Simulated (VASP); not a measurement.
Wanted: the native input for a VASP 6.6.1 run.

| Property | Result |
| --- | --- |
| Task | G0W0 quasiparticle levels |
| Functional | LDA |
| Potentials or basis | VASP PAW LDA potentials, release 64 (B_GW, N_GW) |
| Cutoff | 500 eV |
| k mesh | 4 × 4 × 4 |
| Occupations | gaussian, width 0.01 eV |
| Spin | no spin polarisation |
| Dipole correction | no |
| GW scheme | G0W0 |
| GW iterations | 1 |
| Cutoff of the response function | 60 |
| Frequency points | 48 |
| Empty bands | 30 |
| Further INCAR settings | ALGO = EVGW0; EDIFF = 1e-08; NBANDS = 34 |

BN (Qingsongite):

```xyz
2
Lattice="0.0000 1.8048 1.8048 1.8048 0.0000 1.8048 1.8048 1.8048 0.0000" Properties=species:S:1:pos:R:3 pbc="T T T"
B     0.0000    0.0000    0.0000
N     0.9024    0.9024    0.9024
```

These files were run (other wordings do the same):

POSCAR

```
BN
1.0
    0.0000000000      1.8048245542      1.8048245542
    1.8048245542      0.0000000000      1.8048245542
    1.8048245542      1.8048245542      0.0000000000
B N
1 1
Direct
    0.0000000000      0.0000000000      0.0000000000
    0.2500000000      0.2500000000      0.2500000000
```

INCAR.step1

```
ALGO     = Normal         # electronic algorithm
EDIFF    = 1E-8           # SCF threshold, eV
ENCUT    = 500            # plane-wave cutoff, eV
ISMEAR   = 0              # smearing method
LASPH    = T              # aspherical terms in the spheres
LCHARG   = F              # write CHGCAR
LREAL    = F              # projectors in reciprocal space
LWAVE    = T              # write WAVECAR
NELM     = 60             # most SCF steps
PREC     = Accurate       # precision mode
SIGMA    = 0.01           # smearing width, eV
```

INCAR.step2

```
ALGO     = Exact          # electronic algorithm
EDIFF    = 1E-8           # SCF threshold, eV
ENCUT    = 500            # plane-wave cutoff, eV
ISMEAR   = 0              # smearing method
ISTART   = 1            
LASPH    = T              # aspherical terms in the spheres
LCHARG   = F              # write CHGCAR
LOPTICS  = T              # frequency-dependent dielectric function
LREAL    = F              # projectors in reciprocal space
LWAVE    = T              # write WAVECAR
NBANDS   = 34             # bands
NELM     = 1              # most SCF steps
PREC     = Accurate       # precision mode
SIGMA    = 0.01           # smearing width, eV
```

INCAR.step3

```
ALGO     = EVGW0          # electronic algorithm
EDIFF    = 1E-8           # SCF threshold, eV
ENCUT    = 500            # plane-wave cutoff, eV
ENCUTGW  = 60.0           # cutoff of the response function
ISMEAR   = 0              # smearing method
ISTART   = 1            
LASPH    = T              # aspherical terms in the spheres
LCHARG   = F              # write CHGCAR
LREAL    = F              # projectors in reciprocal space
LWAVE    = F              # write WAVECAR
NBANDS   = 34             # bands
NBANDSGW = 12           
NELMGW   = 1            
NOMEGA   = 48             # frequency points
PREC     = Accurate       # precision mode
PRECFOCK = Fast         
SIGMA    = 0.01           # smearing width, eV
```

KPOINTS

```
k-points
0
Gamma
  4 4 4
```

Potentials or basis: VASP PAW LDA potentials, release 64 (B_GW, N_GW).

Command:

```bash
$ cat potpaw_LDA.64/B_GW/POTCAR potpaw_LDA.64/N_GW/POTCAR > POTCAR
$ cp INCAR.step1 INCAR
$ mpirun -np 1 vasp_std > vasp.out
$ cp INCAR.step2 INCAR
$ mpirun -np 1 vasp_std > vasp.out
$ cp INCAR.step3 INCAR
$ mpirun -np 1 vasp_std > vasp.out
```

It gave:

```
Band gap on the k mesh, mean-field level : 4.33 eV, indirect (least direct gap 8.68 eV)
Quasiparticle gap                        : 5.45 eV
Least direct quasiparticle gap           : 10.69 eV
```

Caveat: the k points lie up to 0.75 Å⁻¹ apart; bands, screening cutoff and mesh are small and nothing is extrapolated, so the quasiparticle values aren't converged.

Wall time 4.9 s on 1 thread of Intel(R) Xeon(R) 6975P-C (Granite Rapids), on a shared host, peak memory 0.13 GiB.
